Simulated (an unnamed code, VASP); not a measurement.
**One calculation of MnRh2, two programs**

```
Mn Rh
1.0
     0.00000    3.39202    3.39202
     3.39202    0.00000    3.39202
     3.39202    3.39202    0.00000
Mn Rh
2 4
Direct
  0.00000 0.00000 0.00000
  0.25000 0.25000 0.25000
  0.62500 0.62500 0.62500
  0.12500 0.62500 0.62500
  0.62500 0.62500 0.12500
  0.62500 0.12500 0.62500
```

Alike in both runs: task relaxation of cell and atoms; functional PBE; k mesh 4 × 4 × 4; occupations gaussian, width 0.1 eV; collinear spin.

|  | VASP | unnamed code |
| --- | --- | --- |
| version | VASP 6.6.1 | unnamed code |
| potentials or method | VASP PAW PBE potentials, release 64 (Mn_pv, Rh_pv), cutoff 600 eV | scalar-relativistic, plane waves, PAW |
| valence electrons in the cell | 86 | 98 |

```csv
,VASP,unnamed code,unnamed code less VASP
"gap on the k mesh at the Fermi level, each at its own relaxed structure (eV)",none,none,-
net moment per atom (μB),1.50,1.50,0.000
size of the moment on the site where the two differ most (μB),4.00,4.09,+0.091
relaxed volume (Å³/atom),15.57,15.54,-0.025
relaxed cell length with the largest relative difference (Å),5.093,5.090,-0.0027
```

Site moments also hang on the region over which each program counts them. A gap of «none» marks a metal or a gap that the smearing closes. VASP's potentials hold 86 valence electrons a cell and the unnamed code's 98, so a difference there can come from the potentials and not from the codes.

The k mesh is coarse, so the values compare programs but aren't converged. Noted on VASP's run: the volume moved by over 15 %.

How long it took:

|  | VASP | unnamed code |
| --- | --- | --- |
| wall time | not given | 34 s |
| run on | 1 core | 1 thread |
| processor | AMD EPYC 7R13 | Arm Neoverse V2 |
| launch command | `mpirun -np 1 vasp_std > vasp.out` | `dft run input.yaml --threads 1 --pin off --max-ram 2560MiB --backend cpu --events-out ev --progress --plain --runs-dir out` |

Each run was timed once on a host shared with other jobs, which can slow it. The unnamed code's time covers its whole relaxation, of 5 steps. The unnamed code was a development build. These times show the scale of the cost.
